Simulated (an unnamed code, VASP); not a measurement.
**One calculation of Zr5N, two programs**

INCAR

```
SYSTEM = Zr5N
PREC = Accurate
ENCUT = 600
EDIFF = 1E-6
ISMEAR = 0
SIGMA = 0.1
LREAL = .FALSE.
LASPH = .TRUE.
NELM = 80
ALGO = Normal
ISIF = 3
LWAVE = .FALSE.
LCHARG = .FALSE.
GGA = PE
IBRION = 2
NSW = 100
EDIFFG = -0.01
```

The input KPOINTS:

```
regular mesh
0
G
  8 8 8
  0 0 0
```

Contents of POSCAR:

```
Zr5N
1.0
    0.0000000000      4.0290212147      4.0290212147
    4.0290212147      0.0000000000      4.0290212147
    4.0290212147      4.0290212147      0.0000000000
Zr N
5 1
Direct
    0.8676504303      0.3774498566      0.3774498566
    0.7500000000      0.7500000000      0.7500000000
    0.3774498566      0.3774498566      0.8676504303
    0.3774498566      0.8676504303      0.3774498566
    0.3774498566      0.3774498566      0.3774498566
    0.0000000000      0.0000000000      0.0000000000
```

Input for the unnamed code:

```yaml
crystal:
  lattice:
    - [0.0, 4.0290212147, 4.0290212147]
    - [4.0290212147, 0.0, 4.0290212147]
    - [4.0290212147, 4.0290212147, 0.0]
  atoms:
    - { symbol: Zr, position: [0.8676504303, 0.3774498566, 0.3774498566] }
    - { symbol: Zr, position: [0.75, 0.75, 0.75] }
    - { symbol: Zr, position: [0.3774498566, 0.3774498566, 0.8676504303] }
    - { symbol: Zr, position: [0.3774498566, 0.8676504303, 0.3774498566] }
    - { symbol: Zr, position: [0.3774498566, 0.3774498566, 0.3774498566] }
    - { symbol: "N", position: [0.0, 0.0, 0.0] }
basis:
  ecutwfc: 420
kpoints:
  mp_grid: { grid: [8, 8, 8] }
hamiltonian:
  xc: pbe
scf:
  occupations: { method: gaussian, width: 0.1 }
output:
  forces: true
  stress: true
  eigenvalues: true
relax:
  adjacent_minimum: "off"
  f_tol: 0.01
  max_steps: 80
  cell: { stress_tol: 0.05 }
```

Change from the starting cell: species swapped into the Be5Au type (F-43m, No. 216).

Alike in both runs: task relaxation of cell and atoms; functional PBE; k mesh 8 × 8 × 8; occupations gaussian, width 0.1 eV; no spin polarisation.

|  | VASP | unnamed code |
| --- | --- | --- |
| version | VASP 6.6.1 | unnamed code |
| potentials or method | VASP PAW PBE potentials, release 64 (Zr_sv, N) | scalar-relativistic, plane waves, PAW |
| plane-wave cutoff (eV) | 600 | 420 |
| valence electrons in the cell | 65 | 65 |

|  | VASP | unnamed code | unnamed code less VASP |
| --- | --- | --- | --- |
| gap on the k mesh at the Fermi level, each at its own relaxed structure (eV) | none | none | - |
| relaxed volume (Å³/atom) | 21.94 | 21.93 | -0.004 |
| relaxed length of the cell vector where the two differ most in proportion (Å) | 5.710 | 5.709 | -0.0003 |

A gap of «none» marks a metal or a gap that the smearing closes.

Run times:

- unnamed code: 42 s of wall time on 1 thread of an Intel Xeon Platinum 8375C (Ice Lake), started by `dft run input.yaml --threads 1 --pin off --max-ram 2560MiB --backend cpu --events-out ev --progress --plain --runs-dir out`.

Each run was timed once on a host shared with other jobs, which can slow it. The unnamed code's time covers its whole relaxation, of 4 steps. The unnamed code was a development build. These times show the scale of the cost.
